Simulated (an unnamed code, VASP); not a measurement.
Ag: VASP beside the unnamed code

INCAR

```
SYSTEM = Ag
PREC = Accurate ; ENCUT = 600
EDIFF = 1E-7 ; ISMEAR = -1
SIGMA = 0.1 ; LREAL = .FALSE.
LASPH = .TRUE. ; NELM = 100
ALGO = Normal ; ISIF = 3
LWAVE = .FALSE. ; LCHARG = .FALSE.
IBRION = 2 ; NSW = 80
EDIFFG = -0.01
```

File KPOINTS:

```
regular mesh
0
G
  12 12 12
  0 0 0
```

The input POSCAR:

```
Ag
1.0
    2.6410353091      0.0000000000      0.0000000000
    0.0000000000      2.6410353091      0.0000000000
    0.0000000000      0.0000000000      2.6410353091
Ag
1
Direct
    0.0000000000      0.0000000000      0.0000000000
```

Input for the unnamed code:

```yaml
crystal:
  lattice:
    - [2.6410353091, 0.0, 0.0]
    - [0.0, 2.6410353091, 0.0]
    - [0.0, 0.0, 2.6410353091]
  atoms:
    - { symbol: Ag, position: [0.0, 0.0, 0.0] }
hamiltonian:
  xc: lda
  pseudopotentials:
    kind: paw
    paw:
      Ag: "pseudopotentials/Ag.paw"
basis:
  ecutwfc: 420
  fft_grid_basis: typed
kpoints:
  mp_grid: { grid: [12, 12, 12], shift: [0, 0, 0] }
magnetization:
  spin_polarized: false
scf:
  occupations: { method: fermi_dirac, width: 0.1 }
relax:
  max_steps: 60
  f_tol: 0.01
  cell: {}
output:
  write_density: true
  write_potential: true
  elf: true
  volumetric_format: npy
```

Alike in both runs: task relaxation of cell and atoms; functional LDA; k mesh 12 × 12 × 12; occupations fermi-dirac, width 0.1 eV; no spin polarisation.

|  | VASP | unnamed code |
| --- | --- | --- |
| version | VASP 6.6.1 | unnamed code |
| potentials or method | VASP PAW LDA potentials, release 64 (Ag), cutoff 600 eV | plane waves (420 eV) with PAW, scalar-relativistic |
| valence electrons in the cell | 11 | 19 |

The unnamed code gave:

* relaxed volume (Å³/atom): 18.55
* relaxed cell length with the largest relative difference (Å): 2.647

Task: What did VASP give for the same quantities?

Result: Relaxed volume (Å³/atom): 18.56; relaxed cell length with the largest relative difference (Å): 2.648.

LDA's correlation is that of Perdew and Zunger in VASP and of Perdew and Wang (1992) in the unnamed code. VASP's potentials hold 11 valence electrons a cell and the unnamed code's 19, so a difference there can come from the potentials and not from the codes.
